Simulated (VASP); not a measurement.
C:

```
C
1.0
     2.50517    0.00000    0.00000
    -1.25259    2.16954    0.00000
     0.00000    0.00000    8.18182
C
8
Direct
  0.66667 0.33333 0.84375
  0.33333 0.66667 0.34375
  0.66667 0.33333 0.65625
  0.33333 0.66667 0.15625
  0.00000 0.00000 0.90625
  0.00000 0.00000 0.40625
  0.00000 0.00000 0.59375
  0.00000 0.00000 0.09375
```

Base run:

| Quantity | Value |
| --- | --- |
| Program | VASP 6.6.1 |
| Functional | r2SCAN |
| Dispersion | rVV10 |
| Potentials or basis | VASP PAW PBE potentials, release 64 (C_h) |
| Cutoff | 1430 eV |
| k mesh | 12 × 12 × 4 |
| Occupations | fermi-dirac, width 0.05 eV |
| Spin | no spin polarisation |

Its results: band gap on the k mesh 4.66 eV (least direct gap 5.48 eV); pressure 5.7 GPa; largest force 0.376 eV/Å.

The run is repeated on the same cell with these changes: dispersion from rVV10 to D3(BJ). What comes out?

Band gap on the k mesh 4.70 eV (least direct gap 5.49 eV); pressure 4.1 GPa; largest force 0.373 eV/Å.

Caveats: the PAW data sets were made with another functional, which shifts forces and pressure a little; the stress differs along the axes, from 1 to 15 GPa (at least some runs); the stress differs along the axes, from -1 to 13 GPa (at least some runs).

A k mesh can miss the band edges.

Timing: of two timed runs behind this (inputs of 8 atoms), the shorter needed 11 min of wall time and the longer 12 min, on one MPI rank of Intel Xeon Platinum 8488C (Sapphire Rapids). For example: r2SCAN+D3(BJ) single point, 11 min. Launch command: `mpirun -np 1 vasp_std > vasp.out`. The hosts were shared with other jobs, which can slow a run.
